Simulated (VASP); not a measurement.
Write the native input for VASP 6.6.1 that does the following.

```
Task                   : single point
Functional             : PBEsol
Potentials or basis    : VASP PAW PBE potentials, release 64 (Ga_d)
Cutoff                 : 520 eV
k mesh                 : 14 × 14 × 11
Occupations            : fermi-dirac, width 0.03 eV
Spin                   : no spin polarisation
Dipole correction      : no
Further INCAR settings : ALGO = Normal; EDIFF = 1e-06; NBANDS = 20
```

The structure of Ga lies in POSCAR:

```
Ga
1.0
    1.3226025000     -4.0057550000     -0.0396525000
    1.4433975000      4.0472450000      0.0811425000
   -0.0675010500      0.0481872000      3.3281682500
Ga
2
Direct
    0.8690000000      0.1310000000      0.2500000000
    0.1310000000      0.8690000000      0.7500000000
```

This cell differs from its parent crystal: equal xy, yz and zx shear strains of +3 %.

These files were run (other wordings do the same):

INCAR

```
PREC     = Accurate       # precision mode
ENCUT    = 520            # plane-wave cutoff, eV
EDIFF    = 1E-6           # SCF threshold, eV
ISMEAR   = -1             # smearing method
SIGMA    = 0.03           # smearing width, eV
LREAL    = False          # projectors in reciprocal space
LASPH    = True           # aspherical terms in the spheres
NELM     = 80             # most SCF steps
ALGO     = Normal         # electronic algorithm
ISIF     = 2              # what is computed and relaxed
LWAVE    = False          # write WAVECAR
LCHARG   = True           # write CHGCAR
GGA      = PS             # functional
LELF     = True           # ELF
LVHAR    = True         
NBANDS   = 20             # bands
```

KPOINTS

```
regular mesh
0
Gamma
  14 14 11
```

Potentials or basis: VASP PAW PBE potentials, release 64 (Ga_d).

The run is started by

```bash
$ cat potpaw_PBE.64/Ga_d/POTCAR > POTCAR
$ mpirun -np 1 vasp_std > vasp.out
```

It gave:

| Quantity | Value |
| --- | --- |
| Pressure | -1.7 GPa |
| Largest force | 0.179 eV/Å |
| Band gap on the k mesh | zero (bands 13 and 14 overlap by 7.94 eV) |

Caveat: the cell differs from its parent crystal (equal xy, yz and zx shear strains of +3 %); the PAW data sets were made with another functional, which shifts forces and pressure a little.

Wall time 16 min on 1 thread of Intel Xeon 8259CL, with other jobs on the host, peak memory 0.69 GiB.
